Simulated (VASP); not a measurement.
Set up this calculation in VASP 6.6.1, as the native input.

```yaml
Task: single point
Functional: PBE
Potentials_or_basis: VASP PAW PBE potentials, release 64 (Si, La, C)
Cutoff: 520 eV
k_mesh: 1 × 1 × 1
Occupations: fermi-dirac, width 0.01 eV
Spin: collinear spin
Fixed_moment: 1 μB
Dipole_correction: no
Further_INCAR_settings: LREAL = Auto; ALGO = Normal; EDIFF = 1e-06; NBANDS = 90
```

The structure of LaSi15C15 (a cell with a defect) lies in POSCAR:

```
LaSi15C15
1.0
    6.1879230300      0.0000000600      0.0000000000
   -3.0939615600      5.3588985100      0.0000000000
    0.0000000000      0.0000000000     10.1287833600
Si La C
15 1 15
Direct
    0.3200250992      0.1724380447      0.9383288853
   -0.0140397614     -0.0197074080      0.7073158488
   -0.0121443075      0.0012592141      0.1830737152
    0.3271753185      0.6706355744      0.9416559384
    0.1354556955      0.7771962809      0.4338138988
    0.0036917735      0.4917547878      0.6954236012
   -0.0038571630      0.4942547420      0.1859821593
    0.8214456902      0.1650969782      0.9411836211
    0.7159500737      0.3723326638      0.4383842405
    0.4934677280     -0.0026589475      0.6906388212
    0.4815550481      0.0089094748      0.1818258852
    0.8273852694      0.6638147641      0.9419806566
    0.6863333449      0.9123093019      0.4069287350
    0.5094963450      0.5027273729      0.7026067936
    0.4892885707      0.5036184144      0.1832065051
    0.2245664852      0.2698198116      0.4662338834
    0.3217816209      0.1656969206      0.7490200679
    0.1633432556      0.3278901414      0.2233226755
   -0.0133565121     -0.0044318808     -0.0021118035
    0.3380268775      0.6684670316      0.7539126595
    0.1526092204      0.8264715188      0.2484958865
    0.0194991887      0.4780086792      0.5162262647
   -0.0084273163      0.4984264948     -0.0007466840
    0.8242311130      0.1558993791      0.7524661876
    0.6623174074      0.3399396269      0.2523887528
    0.4792783746      0.0180337379      0.5020444035
    0.4850511485      0.0082981551     -0.0054126935
    0.8362947318      0.6539491172      0.7591786424
    0.6441181837      0.8454037622      0.2294079079
    0.8021733924      0.7203470909      0.4655000342
    0.4972336953      0.5056565197     -0.0017891586
```

These files were run (other wordings do the same):

INCAR

```
SYSTEM = LaSi15C15
PREC = Accurate
ENCUT = 520
EDIFF = 1E-6
ISMEAR = -1
SIGMA = 0.01
LREAL = Auto
LASPH = .True.
NELM = 200
ALGO = Normal
ISIF = 2
LWAVE = .False.
LCHARG = .True.
ISPIN = 2
MAGMOM = 0 0.01 0 0 0 0 0 0 0.02 0 0 0 0.06 0 0.01 0.05 0 0 0 0 0 0.01 0 0 0.04 0.02 0 0 0.02 0.09 0.01
LORBIT = 11
NUPDOWN = 1.0
LMAXMIX = 6
GGA = PE
LELF = .True.
LVHAR = .True.
NBANDS = 90
GGA_COMPAT = .False.
```

KPOINTS

```
Automatic mesh
0
Gamma
  1 1 1
  0 0 0
```

Potentials or basis: VASP PAW PBE potentials, release 64 (Si, La, C).

The run is started by

```bash
$ cat potpaw_PBE.64/Si/POTCAR potpaw_PBE.64/La/POTCAR potpaw_PBE.64/C/POTCAR > POTCAR
$ mpirun -np 1 vasp_gam > vasp.out
```

Results of the run:

The pressure is 11.8 GPa. The largest force is 0.040 eV/Å. The net moment is 1.00 μB per cell. The site moments are Si +0.00, +0.02, -0.00, +0.03, +0.12, -0.01, +0.01 (each value once); La +0.12; C -0.00, +0.00, +0.01, +0.04, +0.02, +0.08 (each value once) μB. The valence electrons inside the program's atomic spheres are Si 1.65, 1.67, 1.66, 1.62, 1.63, 1.68, 1.70, 1.71 (each value once); La 8.97; C 2.56, 2.62, 2.60, 2.57, 2.55, 2.59, 2.54, 2.44, 2.63, 2.42 (each value once).

Caveat: the k points lie up to 1.17 Å⁻¹ apart, too coarse for converged energies, forces and pressures; the total moment is fixed, so each spin has its own Fermi level and the state may be an excited one.

It took 3.2 min on 1 thread of Intel Xeon 8481C, with other jobs on the host, peak memory 0.58 GiB.
